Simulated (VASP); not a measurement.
# TePtW5 (P4/mmm) in VASP: notebook

TePtW5 is run at these levels: PBE; tasks: single point.

All numbers are computed with VASP 6.6.1; they aren't measurements. Logs are shortened: lines on timing, memory, paths and dates and some standing lists are left out, and cuts for length are marked.

**1. The cell of the first run**

The structure is tetragonal, space group P4/mmm (No. 123). The conventional cell has a = 4.334 Å, b = 4.334 Å, c = 6.695 Å, α = 90.00°, β = 90.00°, γ = 90.00°. Within 3.7 Å of Te (site symmetry 4/mmm) lie 12 W at 2.82 to 3.06 Å and 2 Pt at 3.35 Å. Pt (site symmetry 4/mmm) has 8 W at 2.66 Å and 2 Te at 3.35 Å within 3.5 Å. Within 3.6 Å of W (site symmetry 2mm) lie 2 Pt at 2.66 Å and 2 Te at 2.82 Å and 8 W at 2.82 to 3.59 Å. W (site symmetry 4/mmm) has 8 W at 2.82 Å and 4 Te at 3.06 Å within 3.7 Å.

The cell was generated, and may not be a known phase.

**2. Single point, PBE**

The input, INCAR:

```
  ALGO = Normal
  EDIFF = 1E-6
  ENCUT = 500
  GGA = PE
  GGA_COMPAT = False
  ISIF = 2
  ISMEAR = 0
  LASPH = True
  LCHARG = True
  LELF = True
  LREAL = False
  LVHAR = True
  LWAVE = False
  NBANDS = 52
  NELM = 120
  PREC = Accurate
  SIGMA = 0.2
```

The input, KPOINTS:

```
k-points
0
Gamma
  4 4 3
```

The input, POSCAR:

```
TePtW5
1.0
    4.3342587380      0.0000000000      0.0000000000
    0.0000000000      4.3342587380      0.0000000000
    0.0000000000      0.0000000000      6.6954577366
Te Pt W
1 1 5
Direct
    0.0000000000      0.0000000000      0.0000000000
    0.0000000000      0.0000000000      0.5000000000
    0.5000000000      0.0000000000      0.7316135935
    0.0000000000      0.5000000000      0.7316135935
    0.5000000000      0.5000000000      0.0000000000
    0.0000000000      0.5000000000      0.2683864065
    0.5000000000      0.0000000000      0.2683864065
```

Potentials or basis: VASP PAW PBE potentials, release 64 (Te, Pt, W_sv).

On the command line:

```
cat potpaw_PBE.64/Te/POTCAR potpaw_PBE.64/Pt/POTCAR potpaw_PBE.64/W_sv/POTCAR > POTCAR
mpirun -np 1 vasp_std > vasp.out
```

OUTCAR:

```text
EDIFF = 1E-6
   ENCUT = 500
   GGA = PE
   ISIF = 2
   ISMEAR = 0
   LASPH = True
   LREAL = False
   NELM = 120
   PREC = Accurate

 ion  position               nearest neighbor table
   1  0.000  0.000  0.000-   3 2.82   4 2.82   6 2.82   7 2.82   4 2.82   6 2.82   3 2.82   7 2.82
                             5 3.06   5 3.06   5 3.06   5 3.06   2 3.35   2 3.35
   2  0.000  0.000  0.500-   3 2.66   4 2.66   6 2.66   7 2.66   4 2.66   6 2.66   3 2.66   7 2.66
                             1 3.35   1 3.35
   3  0.500  0.000  0.732-   2 2.66   2 2.66   5 2.82   5 2.82   1 2.82   1 2.82   4 3.06   4 3.06
                             4 3.06   4 3.06   7 3.10
   4  0.000  0.500  0.732-   2 2.66   2 2.66   5 2.82   1 2.82   1 2.82   5 2.82   3 3.06   3 3.06
                             3 3.06   3 3.06   6 3.10
   5  0.500  0.500  0.000-   3 2.82   4 2.82   6 2.82   7 2.82   3 2.82   7 2.82   4 2.82   6 2.82
                             1 3.06   1 3.06   1 3.06   1 3.06
   6  0.000  0.500  0.268-   2 2.66   2 2.66   5 2.82   1 2.82   1 2.82   5 2.82   7 3.06   7 3.06
                             7 3.06   7 3.06   4 3.10
   7  0.500  0.000  0.268-   2 2.66   2 2.66   5 2.82   5 2.82   1 2.82   1 2.82   6 3.06   6 3.06
                             6 3.06   6 3.06   3 3.10

  LATTYP: Found a simple tetragonal cell.
 ALAT       =     4.3342587380
 C/A-ratio  =     1.5447757371

  Lattice vectors:

 A1 = (   4.3342587380,   0.0000000000,   0.0000000000)
 A2 = (   0.0000000000,   4.3342587380,   0.0000000000)
 A3 = (   0.0000000000,   0.0000000000,   6.6954577366)

Analysis of symmetry for initial positions (statically):
=====================================================================
 Subroutine PRICEL returns:
 Original cell was already a primitive cell.

 Routine SETGRP: Setting up the symmetry group for a
 simple tetragonal supercell.

 Subroutine GETGRP returns: Found 16 space group operations
 (whereof 16 operations were pure point group operations)
 out of a pool of 16 trial point group operations.

The static configuration has the point symmetry D_4h.

Analysis of symmetry for dynamics (positions and initial velocities):
=====================================================================
 Subroutine PRICEL returns:
 Original cell was already a primitive cell.

 Routine SETGRP: Setting up the symmetry group for a
 simple tetragonal supercell.

 Subroutine GETGRP returns: Found 16 space group operations
 (whereof 16 operations were pure point group operations)
 out of a pool of 16 trial point group operations.

The dynamic configuration has the point symmetry D_4h.
[... 102 lines left out ...]
   ISIF   =      2    stress and relaxation
   ISYM   =      2    0-nonsym 1-usesym 2-fastsym
   POTIM  = 0.5000    time-step for ionic-motion
   TEBEG  =    0.0;   TEEND  =   0.0 temperature during run
   PSTRESS=    0.0 pullay stress
   NELECT =      86.0000    total number of electrons
   NUPDOWN=      -1.0000    fix difference up-down
   EMIN   =  10.00;   EMAX   =-10.00  energy-range for DOS
   EFERMI =   0.00;   METHOD = LEGACY
   ISMEAR =     0;   SIGMA  =   0.20  broadening in eV -4-tet -1-fermi 0-gaus
   EFERMI_NEDOS =   21; number of points for ismear=-14 and -15
   IALGO  =     38    algorithm
   IMIX   =      4    mixing-type and parameters
     AMIX     =   0.40;   BMIX     =  1.00
     AMIX_MAG =   1.60;   BMIX_MAG =  1.00
  volume/ion in A,a.u.               =      17.97       121.26
  Fermi-wavevector in a.u.,A,eV,Ry     =   1.442240  2.725439 28.300900  2.080057
  Thomas-Fermi vector in A             =   2.560783
   LORBIT       =      0    0 simple, 1 ext, 2 COOP (PROOUT), +10 PAW based schemes
   GGA     = PE    functional components
   LHFCALC =     F    Hartree Fock is set to
   AEXX    =    0.0000 exact exchange contribution
   IVDW    =     0    specifies the selected vdW correction
   LEPSILON=     F    determine dielectric tensor
   LRPA    =     F    only Hartree local field effects (RPA)
 non-spin polarized calculation
 Gauss-broadening in eV      SIGMA  =   0.20
  energy-cutoff  :      500.00
  volume of cell :      125.78
 maximum number of plane-waves:      3214
 NGX is ok and might be reduce to    32

 number of electron      85.9999996 magnetization

 Free energy of the ion-electron system (eV)
  ---------------------------------------------------
  ext. energy  EPLUGINS =         0.00000000
  ---------------------------------------------------
  free energy    TOTEN  =       -68.35937659 eV

  energy without entropy =      -68.20999620  energy(sigma->0) =      -68.28468640

 E-fermi :  10.5997     XC(G=0): -12.6523

 val. band max:       10.5876376978   @ k =   0.5000   0.0000   0.0000
 cond. band min:      10.6077715012   @ k =   0.5000   0.2500   0.3333
 fundamental gap:      0.0201338035
 Fermi energy:        10.5996809856

 k-point     1 :       0.0000    0.0000    0.0000
  band No.  band energies     occupation
      1     -63.6940      2.00000
      2     -63.6192      2.00000
      3     -63.6004      2.00000
      4     -63.5987      2.00000
      5     -63.5925      2.00000
      6     -28.1826      2.00000
[... 649 lines left out ...]
     51      12.1949      0.00000
     52      12.5480      0.00000

------------------------ aborting loop because EDIFF is reached ----------------------------------------

  FORCE on cell =-STRESS in cart. coord.  units (eV):
  Direction    XX          YY          ZZ          XY          YZ          ZX
  --------------------------------------------------------------------------------------
  -------------------------------------------------------------------------------------
  Total        0.0958162      0.0958162      0.3246510      0.0000000      0.0000000      0.0000000
  in kB        1.2205056      1.2205056      4.1353981      0.0000000      0.0000000      0.0000000
  external PRESSURE =       2.1921364 kB  Pullay stress =       0.0000000 kB

 VOLUME and BASIS-vectors are now :
 -----------------------------------------------------------------------------
  energy-cutoff  :      500.00
  volume of cell :      125.78
      direct lattice vectors                 reciprocal lattice vectors
     4.334258738  0.000000000  0.000000000     0.230719959  0.000000000  0.000000000
     0.000000000  4.334258738  0.000000000     0.000000000  0.230719959  0.000000000
     0.000000000  0.000000000  6.695457737     0.000000000  0.000000000  0.149354987

 POSITION                                       TOTAL-FORCE (eV/Angst)
 -----------------------------------------------------------------------------------
      0.00000      0.00000      0.00000        -0.000000      0.000000      0.000000
      0.00000      0.00000      3.34773        -0.000000      0.000000      0.000000
      2.16713      0.00000      4.89849         0.000000      0.000000     -0.025770
      0.00000      2.16713      4.89849        -0.000000     -0.000000     -0.025770
      2.16713      2.16713      0.00000        -0.000000      0.000000      0.000000
      0.00000      2.16713      1.79697         0.000000     -0.000000      0.025770
      2.16713      0.00000      1.79697        -0.000000      0.000000      0.025770
 -----------------------------------------------------------------------------------
    total drift:                                0.000000     -0.000000      0.000000

  FREE ENERGIE OF THE ION-ELECTRON SYSTEM (eV)
  ---------------------------------------------------
  free  energy   TOTEN  =       -68.3593765925 eV

  energy  without entropy=      -68.2099961990  energy(sigma->0) =      -68.28468640
```

stdout:

```text
POSCAR found type information on POSCAR TePtW
 POSCAR found :  3 types and       7 ions
 scaLAPACK will be used
 LDA part: xc-table for (Slater+PW92), standard interpolation
 POSCAR, INCAR and KPOINTS ok, starting setup
 FFT: planning ... GRIDC
 FFT: planning ... GRID_SOFT
 FFT: planning ... GRID
 WAVECAR not read
 entering main loop
```

Wall time 62 s (1 thread of Intel Xeon 8481C, shared host); peak memory 0.25 GiB.

Results:

| Property | Result |
| --- | --- |
| Free energy | -68.3594 eV |
| Pressure | 0.2 GPa |
| Largest force | 0.026 eV/Å |
| Band gap on the k mesh | zero (bands 43 and 44 overlap by 0.70 eV) |

Forces on the atoms (eV/Å):
```
Te   0.000  0.000  0.000
Pt   0.000  0.000  0.000
W    0.000  0.000 -0.026
W    0.000  0.000 -0.026
W    0.000  0.000  0.000
W    0.000  0.000  0.026
W    0.000  0.000  0.026
```

Stress tensor (GPa, compression positive):
```
0.12 0.00 0.00
0.00 0.12 0.00
0.00 0.00 0.41
```

Levels at points of the mesh, in eV from the Fermi level:
| k point | band 40 | band 41 | band 42 | band 43 | band 44 | band 45 | band 46 | band 47 |
| --- | --- | --- | --- | --- | --- | --- | --- | --- |
| (0.00, 0.00, 0.00) | -0.99 | 0.03 | 0.03 | 0.50 | 0.69 | 1.08 | 1.08 | 1.37 |
| (0.50, 0.00, 0.00) | -1.28 | -0.87 | -0.70 | -0.23 | -0.19 | -0.01 | 0.47 | 1.29 |
| (0.50, 0.50, 0.00) | -1.06 | -0.53 | -0.22 | -0.22 | 0.10 | 0.39 | 0.39 | 0.86 |

Caveat: the k points lie up to 0.36 Å⁻¹ apart, too coarse for converged energies and pressures of a metal; spin-orbit coupling is left out, which moves the levels of the heavy elements.

[end of part 1 of 2]

The gap in the log of VASP goes by the Fermi energy; the results here count the filled bands.